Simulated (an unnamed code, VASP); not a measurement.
**Nb2PdSe4 in VASP and in the unnamed code**

```xyz
14
Lattice="13.1299 0.0000 0.0000 0.0000 3.5237 0.0000 0.0000 0.0000 6.1258" Properties=species:S:1:pos:R:3 pbc="T T T"
Nb    3.2825    0.0000    0.1475
Nb    3.2825    1.7619    3.0084
Nb    9.8474    0.0000    5.9783
Nb    9.8474    1.7619    3.1174
Pd    6.5649    0.0000    0.0000
Pd   13.1299    3.5237    0.0000
Se    1.5647    0.0000    2.1371
Se    5.0002    0.0000    2.1371
Se    4.8690    1.7619    5.1171
Se    1.6960    1.7619    5.1171
Se    8.1297    0.0000    3.9887
Se   11.5652    0.0000    3.9887
Se    8.2609    1.7619    1.0086
Se   11.4339    1.7619    1.0086
```

Alike in both runs: functional PBE; k mesh 4 × 10 × 6; occupations gaussian, width 0.1 eV; no spin polarisation.

The unnamed code relaxed the structure, and its values are those at the end. VASP's run is a single point on that final structure, the one shown.

```csv
,VASP,unnamed code
version,VASP 6.6.1,unnamed code
potentials or method,"VASP PAW PBE potentials, release 64 (Nb_sv, Pd, Se)","scalar-relativistic, plane waves, PAW"
plane-wave cutoff (eV),520,420
valence electrons in the cell,120,216
```

|  | VASP | unnamed code | unnamed code less VASP |
| --- | --- | --- | --- |
| gap on the k mesh at the Fermi level (eV) | none | none | - |
| pressure (GPa) | -0.1 | 0.0 | +0.05 |
| rms of the force components (eV/Å) | 0.004 | 0.004 | -0.0003 |

A gap of «none» marks a metal or a gap that the smearing closes. The functional is the same, so the differences come from potentials, cutoffs and numerics. VASP's potentials hold 120 valence electrons a cell and the unnamed code's 216, so a difference there can come from the potentials and not from the codes.

Run times:

- unnamed code: 204 s of wall time on 4 threads of an AMD EPYC (Zen 3), started by `dft run input.yaml --threads 4 --pin off --max-ram 10240MiB --backend cpu --events-out ev --progress --plain --runs-dir out`.

Each run was timed once on a host shared with other jobs, which can slow it. The unnamed code's time covers its whole relaxation, of 3 steps. The unnamed code was a development build. These times show the scale of the cost.
